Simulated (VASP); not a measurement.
# GaN (P6_3mc) in VASP: elastic constants with PBEsol

Aim: the elastic constants of GaN with PBEsol.

Everything below comes from runs of VASP 6.6.1. Logs are shortened: lines on timing, memory, paths and dates and some standing lists are left out, and cuts for length are marked.

### 1 The cell of the first run

It takes space group P6_3mc (No. 186, hexagonal). The conventional cell has a = 3.183 Å, b = 3.183 Å, c = 5.185 Å, α = 90.00°, β = 90.00°, γ = 120.00°. Ga (site symmetry 3m) has 4 N at 1.95 Å within 2.6 Å. N (site symmetry 3m) has 4 Ga at 1.95 Å within 2.6 Å.

### 2 Elastic constants, PBEsol

Contents of INCAR:

```
ALGO = Normal ; EDIFF = 1E-8
ENCUT = 600 ; GGA = PS
IBRION = 6 ; ISIF = 3
ISMEAR = 0 ; LASPH = True
LCHARG = False ; LREAL = False
LWAVE = False ; NBANDS = 26
NELM = 100 ; NFREE = 2
NSW = 1 ; POTIM = 0.015
PREC = Accurate ; SIGMA = 0.01
```

Contents of KPOINTS:

```
k-points
0
Gamma
  8 8 4
```

Contents of POSCAR:

```
GaN
1.0
    3.1825745955      0.0000000000      0.0000000000
   -1.5912872977      2.7561904491      0.0000000000
    0.0000000000      0.0000000000      5.1854102025
Ga N
2 2
Direct
    0.3333333333      0.6666666667     -0.0008061560
    0.6666666667      0.3333333333      0.4991938440
    0.3333333333      0.6666666667      0.3758061560
    0.6666666667      0.3333333333      0.8758061560
```

Potentials or basis: VASP PAW PBE potentials, release 64 (Ga_d, N).

Launch:

```
$ cat potpaw_PBE.64/Ga_d/POTCAR potpaw_PBE.64/N/POTCAR > POTCAR
$ mpirun -np 1 vasp_std > vasp.out
```

OUTCAR:

```text
EDIFF = 1E-8
   ENCUT = 600
   GGA = PS
   IBRION = 6
   ISIF = 3
   ISMEAR = 0
   LASPH = True
   LREAL = False
   NELM = 100
   NFREE = 2
   NSW = 1
   POTIM = 0.015
   PREC = Accurate

 ion  position               nearest neighbor table
   1  0.333  0.667  0.999-   4 1.95   4 1.95   4 1.95   3 1.95
   2  0.667  0.333  0.499-   3 1.95   3 1.95   3 1.95   4 1.95
   3  0.333  0.667  0.376-   2 1.95   2 1.95   2 1.95   1 1.95
   4  0.667  0.333  0.876-   1 1.95   1 1.95   1 1.95   2 1.95

  LATTYP: Found a hexagonal cell.
 ALAT       =     3.1825745955
 C/A-ratio  =     1.6293130128

  Lattice vectors:

 A1 = (   3.1825745955,   0.0000000000,   0.0000000000)
 A2 = (  -1.5912872977,   2.7561904491,   0.0000000000)
 A3 = (   0.0000000000,   0.0000000000,   5.1854102025)

Analysis of symmetry for initial positions (statically):
=====================================================================
 Subroutine PRICEL returns:
 Original cell was already a primitive cell.

 Routine SETGRP: Setting up the symmetry group for a
 hexagonal supercell.

 Subroutine GETGRP returns: Found 12 space group operations
 (whereof  6 operations were pure point group operations)
 out of a pool of 24 trial point group operations.

The static configuration has the point symmetry C_3v.
 The point group associated with its full space group is C_6v.

Analysis of symmetry for dynamics (positions and initial velocities):
=====================================================================
 Subroutine PRICEL returns:
 Original cell was already a primitive cell.

 Routine SETGRP: Setting up the symmetry group for a
 hexagonal supercell.

 Subroutine GETGRP returns: Found 12 space group operations
 (whereof  6 operations were pure point group operations)
 out of a pool of 24 trial point group operations.

The dynamic configuration has the point symmetry C_3v.
 The point group associated with its full space group is C_6v.

 Subroutine INISYM returns: Found 12 space group operations
 (whereof  6 operations are pure point group operations),
 and found     1 'primitive' translations

----------------------------------------------------------------------------------------

                                     Primitive cell

  volume of cell :      45.4853

  direct lattice vectors                    reciprocal lattice vectors
     3.182574596  0.000000000  0.000000000     0.314211017  0.181409815  0.000000000
    -1.591287298  2.756190449  0.000000000     0.000000000  0.362819630  0.000000000
     0.000000000  0.000000000  5.185410202     0.000000000  0.000000000  0.192848774

  length of vectors
     3.182574596  3.182574595  5.185410202     0.362819630  0.362819630  0.192848774

  position of ions in fractional coordinates (direct lattice)
     0.333333333  0.666666667  0.999193844
     0.666666667  0.333333333  0.499193844
     0.333333333  0.666666667  0.375806156
     0.666666667  0.333333333  0.875806156

  ion indices of the primitive-cell ions
   primitive index   ion index
                 1           1
                 2           2
                 3           3
                 4           4

----------------------------------------------------------------------------------------

 KPOINTS: k-points

Automatic generation of k-mesh.
 Grid dimensions read from file:
 generate k-points for:    8    8    4

 Generating k-lattice:

  Cartesian coordinates                     Fractional coordinates (reciprocal lattice)
     0.039276377  0.022676227  0.000000000     0.125000000  0.000000000  0.000000000
     0.000000000  0.045352454  0.000000000     0.000000000  0.125000000  0.000000000
     0.000000000  0.000000000  0.048212193     0.000000000  0.000000000  0.250000000

  Length of vectors
     0.045352454  0.045352454  0.048212193

[... 65 lines left out ...]
   NUPDOWN=      -1.0000    fix difference up-down
   EMIN   =  10.00;   EMAX   =-10.00  energy-range for DOS
   EFERMI =   0.00;   METHOD = LEGACY
   ISMEAR =     0;   SIGMA  =   0.01  broadening in eV -4-tet -1-fermi 0-gaus
   EFERMI_NEDOS =   21; number of points for ismear=-14 and -15
   IALGO  =     38    algorithm
   IMIX   =      4    mixing-type and parameters
     AMIX     =   0.40;   BMIX     =  1.00
     AMIX_MAG =   1.60;   BMIX_MAG =  1.00
  volume/ion in A,a.u.               =      11.37        76.74
  Fermi-wavevector in a.u.,A,eV,Ry     =   1.514324  2.861657 31.200553  2.293176
  Thomas-Fermi vector in A             =   2.623996
   LORBIT       =      0    0 simple, 1 ext, 2 COOP (PROOUT), +10 PAW based schemes
   GGA     = PS    functional components
   LHFCALC =     F    Hartree Fock is set to
   AEXX    =    0.0000 exact exchange contribution
   IVDW    =     0    specifies the selected vdW correction
   LEPSILON=     F    determine dielectric tensor
   LRPA    =     F    only Hartree local field effects (RPA)
 finite differences with symmetry
 non-spin polarized calculation
 Gauss-broadening in eV      SIGMA  =   0.01
  energy-cutoff  :      600.00
  volume of cell :       45.49
 maximum number of plane-waves:      1538
 NGX is ok and might be reduce to    28

--------------------------------------- Ionic step        1  -------------------------------------------

 number of electron      35.9999996 magnetization

 Free energy of the ion-electron system (eV)
  ---------------------------------------------------
  ext. energy  EPLUGINS =         0.00000000
  ---------------------------------------------------
  free energy    TOTEN  =       -26.27160214 eV

  energy without entropy =      -26.27160214  energy(sigma->0) =      -26.27160214

------------------------ aborting loop because EDIFF is reached ----------------------------------------

  FORCE on cell =-STRESS in cart. coord.  units (eV):
  Direction    XX          YY          ZZ          XY          YZ          ZX
  --------------------------------------------------------------------------------------
  -------------------------------------------------------------------------------------
  Total       -0.1093153     -0.1093153     -0.1039822     -0.0000000      0.0000000      0.0000000
  in kB       -3.8505323     -3.8505323     -3.6626776     -0.0000000      0.0000000      0.0000000
  external PRESSURE =      -3.7879141 kB  Pullay stress =       0.0000000 kB
[... 95 lines left out ...]
  FREE ENERGIE OF THE ION-ELECTRON SYSTEM (eV)
  ---------------------------------------------------
  free  energy   TOTEN  =       -26.2599179489 eV

  energy  without entropy=      -26.2599179489  energy(sigma->0) =      -26.25991795

[... ionic steps 4 to 18 ...]

--------------------------------------- Ionic step       19  -------------------------------------------

 number of electron      35.9999996 magnetization

------------------------ aborting loop because EDIFF is reached ----------------------------------------
[... 71 lines left out ...]
--------------------------------------- Ionic step       21  -------------------------------------------

 number of electron      35.9999996 magnetization

 Free energy of the ion-electron system (eV)
  ---------------------------------------------------
  ext. energy  EPLUGINS =         0.00000000
  ---------------------------------------------------
  free energy    TOTEN  =       -26.26959409 eV

  energy without entropy =      -26.26959409  energy(sigma->0) =      -26.26959409

 E-fermi :   5.3595     XC(G=0): -11.9287

 val. band max:        5.2443283741   @ k =   0.0000   0.0000   0.0000
 cond. band min:       7.1281244848   @ k =   0.0000   0.0000   0.0000
 fundamental gap:      1.8837961106
 Fermi energy:         5.3595331356

 k-point     1 :       0.0000    0.0000    0.0000
  band No.  band energies     occupation
      1     -10.7816      2.00000
      2      -9.8084      2.00000
      3      -8.1730      2.00000
      4      -8.1528      2.00000
      5      -8.1528      2.00000
      6      -8.0881      2.00000
[... 685 lines left out ...]
     25      17.2025      0.00000
     26      17.3260      0.00000

 [... further k-points ...]

------------------------ aborting loop because EDIFF is reached ----------------------------------------

  FORCE on cell =-STRESS in cart. coord.  units (eV):
  Direction    XX          YY          ZZ          XY          YZ          ZX
  --------------------------------------------------------------------------------------
  -------------------------------------------------------------------------------------
  Total       -0.1852714     -0.1852714      0.0500762     -0.0000000      0.0000000      0.0000000
  in kB       -6.5260155     -6.5260155      1.7638872     -0.0000000      0.0000000      0.0000000
  external PRESSURE =      -3.7627146 kB  Pullay stress =       0.0000000 kB
[... 19 lines left out ...]
  FREE ENERGIE OF THE ION-ELECTRON SYSTEM (eV)
  ---------------------------------------------------
  free  energy   TOTEN  =       -26.2695940922 eV

  energy  without entropy=      -26.2695940922  energy(sigma->0) =      -26.26959409

 INTERNAL STRAIN TENSORS FROM STRAINED CELLS
 ============================================

 INTERNAL STRAIN TENSOR FOR ION    1 for displacements in x,y,z  (eV/Angst):
          X           Y           Z          XY          YZ          ZX
  --------------------------------------------------------------------------------
  x    -0.00000     0.00000     0.00000    -7.81407    -0.00000    -5.30829
  y    -7.85014     7.87936     0.00000    -0.00008    -5.30454     0.00010
  z    -5.13885    -5.14577     9.73643    -0.00120     0.00430    -0.00000

 INTERNAL STRAIN TENSORS FROM DISPLACED ATOMS
 ============================================

 INTERNAL STRAIN TENSOR FOR ION    1 for displacements in x,y,z  (eV/Angst):
          X           Y           Z          XY          YZ          ZX
  --------------------------------------------------------------------------------
  x    -0.00000     0.00000     0.00000    -7.82791    -0.00000    -5.29906
  y    -7.82791     7.82791     0.00000     0.00000    -5.29903    -0.00000
  z    -5.13834    -5.13834     9.65158    -0.00000    -0.00000     0.00000

 INTERNAL STRAIN TENSOR FOR ION    4 for displacements in x,y,z  (eV/Angst):
          X           Y           Z          XY          YZ          ZX
  --------------------------------------------------------------------------------
  x     0.00000    -0.00000    -0.00000     9.20333     0.00000     5.31011
  y     9.20333    -9.20333     0.00000    -0.00000     5.31009     0.00000
  z     5.12653     5.12653    -9.67330     0.00000     0.00000     0.00000

 Eigenvectors and eigenvalues of the dynamical matrix
 ----------------------------------------------------

   1 f  =   20.280114 THz   127.423712 2PiTHz  676.471774 cm-1    83.871773 meV
             X         Y         Z           dx          dy          dz
     -0.000000  1.837460  5.181230     0.000000    0.000000    0.033709
      1.591287  0.918730  2.588525     0.000000    0.000000   -0.033709
     -0.000000  1.837460  1.948709     0.000000    0.000000   -0.706303
      1.591287  0.918730  4.541414    -0.000000   -0.000000    0.706303
[... 71 lines left out ...]
  12 f/i=    0.002877 THz     0.018076 2PiTHz    0.095964 cm-1     0.011898 meV
             X         Y         Z           dx          dy          dz
     -0.000000  1.837460  5.181230    -0.000000    0.000000   -0.645333
      1.591287  0.918730  2.588525    -0.000000    0.000000   -0.645333
     -0.000000  1.837460  1.948709    -0.000000    0.000000   -0.289041
      1.591287  0.918730  4.541414    -0.000000    0.000000   -0.289041

--------------------------------------------------------------------------------------------------------

 ELASTIC MODULI CONTR FROM IONIC RELAXATION (kBar)
 Direction    XX          YY          ZZ          XY          YZ          ZX
 --------------------------------------------------------------------------------
 XX        -601.3001    279.2735    303.1272     -0.0000     -0.0000     -0.0000
 YY         279.2735   -601.3001    303.1272     -0.0000      0.0000      0.0000
 ZZ         303.1272    303.1272   -570.6741      0.0000      0.0000      0.0000
 XY          -0.0000     -0.0000      0.0000   -440.2868      0.0000      0.0000
 YZ          -0.0000      0.0000      0.0000      0.0000   -157.9592     -0.0000
 ZX          -0.0000      0.0000      0.0000      0.0000     -0.0000   -157.9606
 --------------------------------------------------------------------------------

 TOTAL ELASTIC MODULI (kBar)
 Direction    XX          YY          ZZ          XY          YZ          ZX
 --------------------------------------------------------------------------------
 XX        3441.3183   1265.9766    908.9864      0.0000     -0.0000     -0.0000
 YY        1265.9766   3441.3183    908.9864      0.0000      0.0000      0.0000
 ZZ         908.9864    908.9864   3829.0674      0.0000      0.0000      0.0000
 XY           0.0000      0.0000      0.0000   1087.6709      0.0000      0.0000
 YZ          -0.0000      0.0000      0.0000      0.0000    917.3609      0.0000
 ZX          -0.0000      0.0000      0.0000      0.0000      0.0000    917.3597
 --------------------------------------------------------------------------------
```

It took 16 min on 1 thread of Intel Xeon Platinum 8559C (Emerald Rapids), shared host; peak memory 0.38 GiB.

Results:

- Voigt bulk modulus: 188 GPa
- Highest phonon frequency at Γ, LO-TO splitting left out: 676 cm⁻¹

Phonon frequencies in cm⁻¹ (negative: imaginary):
```tsv
q point	frequencies
(0.000, 0.000, 0.000)	0 0 0 137 137 327 519 541 541 550 550 676
```

Elastic tensor in Voigt notation (GPa, in the Cartesian axes of the cell as first typed):
```
344 127  91   0   0   0
127 344  91   0   0   0
 91  91 383   0   0   0
  0   0   0  92   0   0
  0   0   0   0  92   0
  0   0   0   0   0 109
```

Clamped-ion elastic tensor (GPa):
```
404  99  61   0   0   0
 99 404  61   0   0   0
 61  61 440   0   0   0
  0   0   0 108   0   0
  0   0   0   0 108   0
  0   0   0   0   0 153
```

Caveat: the PAW data sets were made with another functional, which shifts forces and pressure a little.
